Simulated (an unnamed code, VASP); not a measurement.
# H3CCl in VASP and in the unnamed code

```xyz
5
Lattice="12.7671 0.0000 0.0000 0.0000 13.2671 0.0000 0.0000 0.0000 13.7671" Properties=species:S:1:pos:R:3 pbc="T T T"
C     6.3798    6.8257    6.8262
Cl    6.8637    5.3052    7.6375
H     7.1162    7.5962    7.0676
H     5.3906    7.1137    7.1926
H     6.3513    6.6484    5.7477
```

Alike in both runs: task single point; functional RPBE; k mesh 1 × 1 × 1; occupations gaussian, width 0.005 eV; no spin polarisation.

```csv
,VASP,unnamed code
version,VASP 6.6.1,unnamed code
potentials or method,"VASP PAW PBE potentials, release 64 (C, Cl, H)","scalar-relativistic, plane waves, PAW"
plane-wave cutoff (eV),520,420
valence electrons in the cell,14,14
```

```tsv
	VASP	unnamed code	unnamed code less VASP
rms of the force components (eV/Å)	0.042	0.069	+0.0268
```

VASP's potentials were made for PBE, not for RPBE. Atom by atom the forces differ by 0.044 eV/Å (rms over components).

Run times:

- unnamed code: 2.5 s of wall time on 1 NVIDIA H100 GPU, with 2 threads of an AMD EPYC 7R13 (Zen 3).

Each run was timed once on a shared host, so it is rough. A run may also have computed things that aren't shown. The unnamed code was a development build.
